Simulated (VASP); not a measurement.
ZrIn2Te2: single point with PBE

The system is ZrIn2Te2.

```
Zr In Te
1.0
    -3.01490    3.01490    4.63068
     3.01490   -3.01490    4.63068
     3.01490    3.01490   -4.63068
Zr In Te
1 2 2
Direct
  0.00000 0.00000 0.00000
  0.50000 0.00000 0.50000
  0.00000 0.50000 0.50000
  0.29658 0.29658 0.00000
  0.70342 0.70342 0.00000
```

The cell was generated, and may not be a known phase.

| Property | Result |
| --- | --- |
| Program | VASP 6.6.1 |
| Task | single point |
| Functional | PBE |
| Potentials or basis | VASP PAW PBE potentials, release 64 (Zr_sv, In_d, Te) |
| Cutoff | 500 eV |
| k mesh | 4 × 4 × 4 |
| Occupations | gaussian, width 0.2 eV |
| Spin | no spin polarisation |
| Dipole correction | no |
| Further INCAR settings | ALGO = Normal; EDIFF = 1e-06; NBANDS = 33 |

```
Pressure               : -0.3 GPa
Largest force          : 0.026 eV/Å
Band gap on the k mesh : zero (bands 25 and 26 overlap by 1.25 eV)
```

Forces in eV/Å, atoms in the order of the input:
```
Zr   0.000  0.000  0.000
In   0.000  0.000  0.000
In   0.000  0.000  0.000
Te   0.000  0.000  0.026
Te   0.000  0.000 -0.026
```

Stress tensor (GPa, compression positive):
```
-0.17  0.00  0.00
 0.00 -0.17  0.00
 0.00  0.00 -0.49
```

Levels at points of the mesh, in eV from the Fermi level:
| k point | band 22 | band 23 | band 24 | band 25 | band 26 | band 27 | band 28 | band 29 |
| --- | --- | --- | --- | --- | --- | --- | --- | --- |
| (0.00, 0.00, 0.00) | -1.41 | -1.41 | -1.24 | 0.33 | 0.33 | 0.71 | 0.88 | 2.11 |
| (0.50, 0.00, 0.00) | -1.50 | -1.41 | -0.91 | -0.84 | 0.32 | 1.38 | 1.64 | 1.81 |
| (0.50, 0.50, 0.00) | -0.63 | -0.58 | -0.50 | -0.08 | -0.06 | 0.27 | 0.57 | 2.10 |
| (0.50, 0.50, 0.50) | -0.79 | -0.79 | -0.27 | 0.89 | 1.17 | 1.56 | 1.56 | 2.25 |

Wall time 72 s on 1 thread of Intel Xeon 8481C, with other jobs on the host, peak memory 0.35 GiB.

Caveat: spin-orbit coupling is left out, which moves the levels of the heavy elements.
